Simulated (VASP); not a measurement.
Write the native input for VASP 6.6.1 that does the following.

```yaml
Task: relaxation of cell and atoms
Functional: PBE
Potentials_or_basis: VASP PAW PBE potentials, release 64 (Lu, H)
Cutoff: 600 eV
k_mesh: 12 × 12 × 12
Occupations: gaussian, width 0.1 eV
Spin: no spin polarisation
Dipole_correction: no
Further_INCAR_settings: ALGO = Normal; EDIFF = 1e-06; IBRION = 2; EDIFFG = -0.01; NSW = 100; ISIF = 3
```

The structure of LuH4 lies in POSCAR:

```
LuH4
1.0
   -2.3824462865      2.3824462865      2.3824462865
    2.3824462865     -2.3824462865      2.3824462865
    2.3824462865      2.3824462865     -2.3824462865
Lu H
1 4
Direct
    0.0000000000      0.0000000000      0.0000000000
    0.5000000000      0.5000000000      0.5000000000
    0.0000000000      0.0000000000      0.5000000000
    0.0000000000      0.5000000000      0.0000000000
    0.5000000000      0.0000000000      0.0000000000
```

The cell was generated, and may not be a known phase.

The input as run:

INCAR

```
  PREC = Accurate
  ENCUT = 600
  EDIFF = 1E-6
  ISMEAR = 0
  SIGMA = 0.1
  LREAL = F
  LASPH = T
  NELM = 60
  ALGO = Normal
  ISIF = 3
  LWAVE = F
  LCHARG = F
  GGA = PE
  IBRION = 2
  NSW = 100
  EDIFFG = -0.01
```

KPOINTS

```
regular mesh
0
Gamma
  12 12 12
```

Potentials or basis: VASP PAW PBE potentials, release 64 (Lu, H).

Run with:

```bash
$ cat potpaw_PBE.64/Lu/POTCAR potpaw_PBE.64/H/POTCAR > POTCAR
$ mpirun -np 1 vasp_std > vasp.out
```

It gave:

The relaxed volume is 10.89 Å³/atom and the relaxed cell is a = 4.135 Å, b = 4.135 Å, c = 4.135 Å, α = 109.47°, β = 109.47°, γ = 109.47°. The space group after relaxing (to 0.1 Å) is Im-3m (No. 229). The energy gained by relaxing is 0.1 meV/atom. The ionic steps are 3 and the pressure after relaxing is 0.0 GPa. The band gap on the k mesh is zero (an odd number of electrons rules out a gap without spin polarisation).

Caveat: spin-orbit coupling is left out, which moves the levels of the heavy elements; an odd number of electrons without spin polarisation forces a metal; a magnetic or distorted state may lie lower.

It took 2.9 min on 1 thread of Intel(R) Xeon(R) Platinum 8124M CPU @ 3.00GHz (Skylake/Cascade Lake), with other jobs on the host, peak memory 0.28 GiB.
